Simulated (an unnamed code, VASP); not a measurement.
**Two plane-wave programs on Si**

```xyz
4
Lattice="-3.3254 3.3254 1.9224 3.3254 -3.3254 1.9224 3.3254 3.3254 -1.9224" Properties=species:S:1:pos:R:3 pbc="T T T"
Si    0.9771    0.9771    0.0000
Si    2.1363    2.1363    1.9224
Si    2.1363   -2.1363    1.9224
Si   -2.1363    2.1363    1.9224
```

Alike in both runs: task single point; functional r2SCAN; k mesh 10 × 10 × 10; occupations gaussian, width 0.03 eV; no spin polarisation.

|  | VASP | unnamed code |
| --- | --- | --- |
| version | VASP 6.6.1 | unnamed code |
| potentials or method | VASP PAW PBE potentials, release 64 (Si) | scalar-relativistic, plane waves, PAW |
| plane-wave cutoff (eV) | 520 | 500 |
| valence electrons in the cell | 16 | 16 |

```csv
,VASP,unnamed code,unnamed code less VASP
gap on the k mesh at the Fermi level (eV),none,none,-
pressure (GPa),2.9,3.1,+0.21
"traceless stress, the component that is largest in VASP (GPa)",-6.36,-6.36,-0.002
rms of the force components (eV/Å),1.712,1.716,+0.0039
```

VASP's potentials were made for PBE, not for r2SCAN. Atom by atom the forces differ by 0.005 eV/Å (rms over components). A gap of «none» marks a metal or a gap that the smearing closes. With one functional, cell and mesh, what is left measures potentials, basis and numerics.

Cost of the runs:

|  | VASP | unnamed code |
| --- | --- | --- |
| wall time | not given | 56 s |
| run on | 1 core | 1 thread |
| processor | Intel Xeon 8259CL | Intel Xeon Platinum 8259CL (Skylake/Cascade Lake) |
| launch command | `mpirun -np 1 vasp_std > vasp.out` | `dft run input.yaml --threads 1 --pin off --max-ram 2560MiB --backend cpu --events-out ev --progress --plain --runs-dir out` |

Each run was timed once on a host shared with other jobs, which can slow it. A run may also have computed things that aren't shown. The unnamed code was a development build.
